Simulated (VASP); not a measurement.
# YOsC4N4 (P-43m) in VASP: further runs

YOsC4N4 is run at these levels: PBE; tasks: single point.

Everything below comes from runs of VASP 6.6.1. Logs are shortened: lines on timing, memory, paths and dates and some standing lists are left out, and cuts for length are marked.

## Step 1: The cell of the first run

It takes space group P-43m (No. 215, cubic). Conventional cell: a = 6.202 Å, b = 6.202 Å, c = 6.202 Å, α = 90.00°, β = 90.00°, γ = 90.00°. Within 3.0 Å of Y (site symmetry -43m) lie 4 N at 2.24 Å. Os (site symmetry -43m) has 4 C at 1.94 Å within 2.6 Å. C (site symmetry 3m) has 1 N at 1.19 Å within 1.6 Å. N (site symmetry 3m) has 1 C at 1.19 Å within 1.6 Å.

## Step 2: Single point, PBE, collinear spin

INCAR

```
PREC = Accurate ; ENCUT = 520
EDIFF = 1E-6 ; ISMEAR = 0
SIGMA = 0.02 ; LREAL = F
LASPH = T ; NELM = 150
ALGO = Normal ; ISIF = 2
LWAVE = F ; LCHARG = T
ISPIN = 2 ; MAGMOM = 0 0.63 0 0 0 0 0 0 0 0
LORBIT = 11 ; LMAXMIX = 4
GGA = PE ; LELF = T
LVHAR = T ; NBANDS = 42
```

KPOINTS

```
regular mesh
0
Gamma
  6 6 6
```

POSCAR

```
YOsC4N4
1.0
    6.2022335899      0.0000000000      0.0000000000
    0.0000000000      6.2022335899      0.0000000000
    0.0000000000      0.0000000000      6.2022335899
Y Os C N
1 1 4 4
Direct
    0.5000000000      0.5000000000      0.5000000000
    0.0000000000      0.0000000000      0.0000000000
    0.1808869439      0.1808869439      0.1808869439
    0.1808869439      0.8191130561      0.8191130561
    0.8191130561      0.1808869439      0.8191130561
    0.8191130561      0.8191130561      0.1808869439
    0.2919302195      0.2919302195      0.2919302195
    0.2919302195      0.7080697805      0.7080697805
    0.7080697805      0.2919302195      0.7080697805
    0.7080697805      0.7080697805      0.2919302195
```

Potentials or basis: VASP PAW PBE potentials, release 64 (Y_sv, Os, C, N).

Command:

```bash
$ cat potpaw_PBE.64/Y_sv/POTCAR potpaw_PBE.64/Os/POTCAR potpaw_PBE.64/C/POTCAR potpaw_PBE.64/N/POTCAR > POTCAR
$ mpirun -np 1 vasp_std > vasp.out
```

OUTCAR:

```text
PREC = Accurate
   ENCUT = 520
   EDIFF = 1E-6
   ISMEAR = 0
   LREAL = F
   LASPH = T
   NELM = 150
   ISIF = 2
   ISPIN = 2
   LORBIT = 11
   GGA = PE

 ion  position               nearest neighbor table
   1  0.500  0.500  0.500-   7 2.24   8 2.24   9 2.24  10 2.24
   2  0.000  0.000  0.000-   3 1.94   4 1.94   5 1.94   6 1.94
   3  0.181  0.181  0.181-   7 1.19   2 1.94
   4  0.181  0.819  0.819-   8 1.19   2 1.94
   5  0.819  0.181  0.819-   9 1.19   2 1.94
   6  0.819  0.819  0.181-  10 1.19   2 1.94
   7  0.292  0.292  0.292-   3 1.19   1 2.24
   8  0.292  0.708  0.708-   4 1.19   1 2.24
   9  0.708  0.292  0.708-   5 1.19   1 2.24
  10  0.708  0.708  0.292-   6 1.19   1 2.24

  LATTYP: Found a simple cubic cell.
 ALAT       =     6.2022335899

  Lattice vectors:

 A1 = (   6.2022335899,   0.0000000000,   0.0000000000)
 A2 = (   0.0000000000,   6.2022335899,   0.0000000000)
 A3 = (   0.0000000000,   0.0000000000,   6.2022335899)

Analysis of symmetry for initial positions (statically):
=====================================================================
 Subroutine PRICEL returns:
 Original cell was already a primitive cell.

 Routine SETGRP: Setting up the symmetry group for a
 simple cubic supercell.

 Subroutine GETGRP returns: Found 24 space group operations
 (whereof 24 operations were pure point group operations)
 out of a pool of 48 trial point group operations.

The static configuration has the point symmetry T_d .

Analysis of symmetry for dynamics (positions and initial velocities):
=====================================================================
 Subroutine PRICEL returns:
 Original cell was already a primitive cell.

 Routine SETGRP: Setting up the symmetry group for a
 simple cubic supercell.

 Subroutine GETGRP returns: Found 24 space group operations
 (whereof 24 operations were pure point group operations)
 out of a pool of 48 trial point group operations.

The dynamic configuration has the point symmetry T_d .

Analysis of structural, dynamic, and magnetic symmetry:
=====================================================================
 Subroutine PRICEL returns:
 Original cell was already a primitive cell.

 Routine SETGRP: Setting up the symmetry group for a
 simple cubic supercell.

 Subroutine GETGRP returns: Found 24 space group operations
 (whereof 24 operations were pure point group operations)
 out of a pool of 48 trial point group operations.

The overall configuration has the point symmetry T_d .

 Subroutine INISYM returns: Found 24 space group operations
 (whereof 24 operations are pure point group operations),
 and found     1 'primitive' translations

----------------------------------------------------------------------------------------

                                     Primitive cell

  volume of cell :     238.5857

  direct lattice vectors                    reciprocal lattice vectors
     6.202233590  0.000000000  0.000000000     0.161232238  0.000000000  0.000000000
     0.000000000  6.202233590  0.000000000     0.000000000  0.161232238  0.000000000
     0.000000000  0.000000000  6.202233590     0.000000000  0.000000000  0.161232238

  length of vectors
     6.202233590  6.202233590  6.202233590     0.161232238  0.161232238  0.161232238

  position of ions in fractional coordinates (direct lattice)
     0.500000000  0.500000000  0.500000000
     0.000000000  0.000000000  0.000000000
     0.180886944  0.180886944  0.180886944
     0.180886944  0.819113056  0.819113056
     0.819113056  0.180886944  0.819113056
     0.819113056  0.819113056  0.180886944
     0.291930220  0.291930220  0.291930220
     0.291930220  0.708069780  0.708069780
     0.708069780  0.291930220  0.708069780
     0.708069780  0.708069780  0.291930220

  ion indices of the primitive-cell ions
   primitive index   ion index
                 1           1
                 2           2
                 3           3
                 4           4
                 5           5
                 6           6
                 7           7
                 8           8
                 9           9
                10          10

----------------------------------------------------------------------------------------

 KPOINTS: regular mesh

Automatic generation of k-mesh.
 Grid dimensions read from file:
 generate k-points for:    6    6    6

 Generating k-lattice:

  Cartesian coordinates                     Fractional coordinates (reciprocal lattice)
     0.026872040  0.000000000  0.000000000     0.166666667  0.000000000  0.000000000
     0.000000000  0.026872040  0.000000000     0.000000000  0.166666667  0.000000000
     0.000000000  0.000000000  0.026872040     0.000000000  0.000000000  0.166666667

  Length of vectors
     0.026872040  0.026872040  0.026872040

  Shift w.r.t. Gamma in fractional coordinates (k-lattice)
     0.000000000  0.000000000  0.000000000

 Subroutine IBZKPT returns following result:
 ===========================================

 Found     20 irreducible k-points:

 Following reciprocal coordinates:
            Coordinates               Weight
  0.000000  0.000000  0.000000      1.000000
  0.166667  0.000000  0.000000      6.000000
  0.333333  0.000000  0.000000      6.000000
  0.500000  0.000000  0.000000      3.000000
  0.166667  0.166667  0.000000     12.000000
  0.333333  0.166667  0.000000     24.000000
[... 12 lines left out ...]
  0.500000  0.500000  0.333333      6.000000
  0.500000  0.500000  0.500000      1.000000
   k-points           NKPTS =     20   k-points in BZ     NKDIM =     20   number of bands    NBANDS=     42
   number of dos      NEDOS =    301   number of ions     NIONS =     10
   total plane-waves  NPLWV = 110592
   dimension x,y,z NGX =    48 NGY =   48 NGZ =   48
   dimension x,y,z NGXF=    96 NGYF=   96 NGZF=   96
   ions per type =               1   1   4   4
   NGX,Y,Z   is equivalent  to a cutoff of  12.87, 12.87, 12.87 a.u.
   NGXF,Y,Z  is equivalent  to a cutoff of  25.73, 25.73, 25.73 a.u.
 SYSTEM =  unknown system
   PREC   = accura    normal or accurate (medium, high low for compatibility)
   ISTART =      0    job   : 0-new  1-cont  2-samecut
   ICHARG =      2    charge: 1-file 2-atom 10-const
   ISPIN  =      2    spin polarized calculation?
   LNONCOLLINEAR =      F non collinear calculations
   LSORBIT =      F    spin-orbit coupling
   LASPH  =      T    aspherical Exc in radial PAW
   ENCUT  =  520.0 eV  38.22 Ry    6.18 a.u.  11.53 11.53 11.53*2*pi/ulx,y,z
   NELM   =    150;   NELMIN=  2; NELMDL= -5     # of ELM steps
   EDIFF  = 0.1E-05   stopping-criterion for ELM
   LREAL  =      F    real-space projection
   EDIFFG = 0.1E-04   stopping-criterion for IOM
   NSW    =      0    number of steps for IOM
   IBRION =     -1    ionic relax: 0-MD 1-quasi-New 2-CG
   NFREE  =      0    steps in history (QN), initial steepest desc. (CG)
   ISIF   =      2    stress and relaxation
   ISYM   =      2    0-nonsym 1-usesym 2-fastsym
   POTIM  = 0.5000    time-step for ionic-motion
   TEBEG  =    0.0;   TEEND  =   0.0 temperature during run
   PSTRESS=    0.0 pullay stress
   NELECT =      55.0000    total number of electrons
   NUPDOWN=      -1.0000    fix difference up-down
   EMIN   =  10.00;   EMAX   =-10.00  energy-range for DOS
   EFERMI =   0.00;   METHOD = LEGACY
   ISMEAR =     0;   SIGMA  =   0.02  broadening in eV -4-tet -1-fermi 0-gaus
   EFERMI_NEDOS =   21; number of points for ismear=-14 and -15
   IALGO  =     38    algorithm
   IMIX   =      4    mixing-type and parameters
     AMIX     =   0.40;   BMIX     =  1.00
     AMIX_MAG =   1.60;   BMIX_MAG =  1.00
  volume/ion in A,a.u.               =      23.86       161.01
  Fermi-wavevector in a.u.,A,eV,Ry     =   1.003801  1.896909 13.709453  1.007616
  Thomas-Fermi vector in A             =   2.136376
   LORBIT       =     11    0 simple, 1 ext, 2 COOP (PROOUT), +10 PAW based schemes
   GGA     = PE    functional components
   LHFCALC =     F    Hartree Fock is set to
   AEXX    =    0.0000 exact exchange contribution
   IVDW    =     0    specifies the selected vdW correction
   LEPSILON=     F    determine dielectric tensor
   LRPA    =     F    only Hartree local field effects (RPA)
 spin polarized calculation
 Gauss-broadening in eV      SIGMA  =   0.02
  energy-cutoff  :      520.00
  volume of cell :      238.59
 maximum number of plane-waves:      6488
 NGX is ok and might be reduce to    48

 number of electron      54.9999999 magnetization       2.9999039

 Free energy of the ion-electron system (eV)
  ---------------------------------------------------
  ext. energy  EPLUGINS =         0.00000000
  ---------------------------------------------------
  free energy    TOTEN  =       -86.97669272 eV

  energy without entropy =      -86.97669272  energy(sigma->0) =      -86.97669272

 E-fermi :  -0.4988     XC(G=0):  -6.9106

 val. band max:       -0.5862881205   @ k =   0.5000   0.5000   0.0000
 cond. band min:      -0.2410289115   @ k =   0.5000   0.0000   0.0000
 fundamental gap:      0.3452592090
 Fermi energy:        -0.4987797629

 spin component 1

 k-point     1 :       0.0000    0.0000    0.0000
  band No.  band energies     occupation
      1     -43.2743      1.00000
      2     -23.3957      1.00000
      3     -23.3957      1.00000
      4     -23.3957      1.00000
      5     -18.5357      1.00000
      6     -18.3992      1.00000
[... 31 lines left out ...]
     38       3.5942      0.00000
     39       5.6602      0.00000
[... 796 lines left out ...]
     38       5.2558      0.00000
     39       5.2558      0.00000
 Fermi energy:        -0.4987797629

 spin component 2

 k-point     1 :       0.0000    0.0000    0.0000
  band No.  band energies     occupation
      1     -43.2342      1.00000
      2     -23.3398      1.00000
      3     -23.3398      1.00000
      4     -23.3398      1.00000
      5     -18.3546      1.00000
      6     -18.2237      1.00000
[... 31 lines left out ...]
     38       3.9048      0.00000
     39       5.9495      0.00000
[... 796 lines left out ...]
     38       5.5266      0.00000
     39       5.5917      0.00000
 [bands above 39 left out]

------------------------ aborting loop because EDIFF is reached ----------------------------------------

  FORCE on cell =-STRESS in cart. coord.  units (eV):
  Direction    XX          YY          ZZ          XY          YZ          ZX
  --------------------------------------------------------------------------------------
  -------------------------------------------------------------------------------------
  Total        0.5743648      0.5743648      0.5743648      0.0000000     -0.0000000     -0.0000000
  in kB        3.8570394      3.8570394      3.8570394      0.0000000     -0.0000000     -0.0000000
  external PRESSURE =       3.8570394 kB  Pullay stress =       0.0000000 kB

 VOLUME and BASIS-vectors are now :
 -----------------------------------------------------------------------------
  energy-cutoff  :      520.00
  volume of cell :      238.59
      direct lattice vectors                 reciprocal lattice vectors
     6.202233590  0.000000000  0.000000000     0.161232238  0.000000000  0.000000000
     0.000000000  6.202233590  0.000000000     0.000000000  0.161232238  0.000000000
     0.000000000  0.000000000  6.202233590     0.000000000  0.000000000  0.161232238

 POSITION                                       TOTAL-FORCE (eV/Angst)
 -----------------------------------------------------------------------------------
      3.10112      3.10112      3.10112        -0.000000     -0.000000     -0.000000
      0.00000      0.00000      0.00000        -0.000000     -0.000000     -0.000000
      1.12190      1.12190      1.12190        -0.078067     -0.078067     -0.078067
      1.12190      5.08033      5.08033        -0.078067      0.078067      0.078067
      5.08033      1.12190      5.08033         0.078067     -0.078067      0.078067
      5.08033      5.08033      1.12190         0.078067      0.078067     -0.078067
      1.81062      1.81062      1.81062         0.150471      0.150471      0.150471
      1.81062      4.39161      4.39161         0.150471     -0.150471     -0.150471
      4.39161      1.81062      4.39161        -0.150471      0.150471     -0.150471
      4.39161      4.39161      1.81062        -0.150471     -0.150471      0.150471
 -----------------------------------------------------------------------------------
    total drift:                               -0.000000     -0.000000      0.000000

  FREE ENERGIE OF THE ION-ELECTRON SYSTEM (eV)
  ---------------------------------------------------
  free  energy   TOTEN  =       -86.9766927232 eV

  energy  without entropy=      -86.9766927232  energy(sigma->0) =      -86.97669272

 total charge

# of ion       s       p       d       f       tot
--------------------------------------------------
    1        2.184   6.413   0.952   0.103   9.652
    2        0.695   0.889   6.170   0.000   7.754
    3        0.942   1.615   0.000   0.000   2.557
    4        0.942   1.615   0.000   0.000   2.557
    5        0.942   1.615   0.000   0.000   2.557
    6        0.942   1.615   0.000   0.000   2.557
    7        1.293   2.608   0.000   0.000   3.901
    8        1.293   2.608   0.000   0.000   3.901
    9        1.293   2.608   0.000   0.000   3.901
   10        1.293   2.608   0.000   0.000   3.901
--------------------------------------------------
tot         11.820  24.195   7.122   0.103  43.240

 magnetization (x)

# of ion       s       p       d       f       tot
--------------------------------------------------
    1        0.001   0.017   0.069   0.004   0.091
    2        0.013   0.305   0.901   0.000   1.219
    3        0.009   0.016   0.000   0.000   0.025
    4        0.009   0.016   0.000   0.000   0.025
    5        0.009   0.016   0.000   0.000   0.025
    6        0.009   0.016   0.000   0.000   0.025
    7        0.006   0.130   0.000   0.000   0.136
    8        0.006   0.130   0.000   0.000   0.136
    9        0.006   0.130   0.000   0.000   0.136
   10        0.006   0.130   0.000   0.000   0.136
--------------------------------------------------
tot          0.073   0.905   0.971   0.004   1.953
```

Run time: 14 min. Hardware: 1 thread of Intel Xeon 8259CL, shared host; peak memory 0.62 GiB.

What came out:

```yaml
Free_energy: -86.9767 eV
Pressure: 0.4 GPa
Largest_force: 0.261 eV/Å
Band_gap_on_the_k_mesh: 0.35 eV (least direct gap 0.40 eV)
Net_moment: 3.00 μB per cell
Site_moments: Y +0.09; Os +1.22; C +0.03; N +0.14 μB
Valence_electrons_inside_the_program's_atomic_spheres: Y 9.65; Os 7.75; C 2.56; N 3.90
```

Forces on the atoms (eV/Å):
```
Y    0.000  0.000  0.000
Os   0.000  0.000  0.000
C   -0.078 -0.078 -0.078
C   -0.078  0.078  0.078
C    0.078 -0.078  0.078
C    0.078  0.078 -0.078
N    0.150  0.150  0.150
N    0.150 -0.150 -0.150
N   -0.150  0.150 -0.150
N   -0.150 -0.150  0.150
```

Caveat: spin-orbit coupling is left out, which moves the levels of the heavy elements. A k mesh can miss the band edges.

[end of part 1 of 2]
